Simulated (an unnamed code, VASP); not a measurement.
# One calculation of Cs, two programs

```
Cs
1.0
     5.87617    0.00000    0.00000
    -2.93808    5.08891    0.00000
     0.00000    0.00000    8.30779
Cs
2
Cartesian
  0.0000 3.3926 2.0769
  2.9381 1.6963 6.2308
```

Alike in both runs: task single point; functional r2SCAN; k mesh 6 × 6 × 2; occupations gaussian, width 0.15 eV; no spin polarisation.

|  | VASP | unnamed code |
| --- | --- | --- |
| version | VASP 6.6.1 | unnamed code |
| potentials or method | VASP PAW PBE potentials, release 64 (Cs_sv) | scalar-relativistic, plane waves, PAW |
| plane-wave cutoff (eV) | 520 | 500 |
| valence electrons in the cell | 18 | 18 |

|  | VASP | unnamed code | unnamed code less VASP |
| --- | --- | --- | --- |
| gap on the k mesh at the Fermi level (eV) | none | none | - |
| pressure (GPa) | 0.0 | 0.0 | 0.00 |
| traceless stress, the component that is largest in VASP (GPa) | 0.22 | 0.22 | 0.000 |

VASP's potentials were made for PBE, not for r2SCAN. A gap of «none» marks a metal or a gap that the smearing closes. The functional is the same, so the differences come from potentials, cutoffs and numerics.

The k mesh is coarse, so the values compare programs but aren't converged. Neither program's run includes spin-orbit coupling.

Run times:

- unnamed code: 17 s of wall time on 1 thread of an Arm Neoverse N1, started by `dft run input.yaml --threads 1 --pin off --max-ram 1536MiB --backend cpu --events-out ev --progress --plain --runs-dir out`.

Each time is that of a single run on a host shared with other jobs, which can slow it. A time includes anything else that the run computed. The unnamed code was a development build. These times show the scale of the cost.
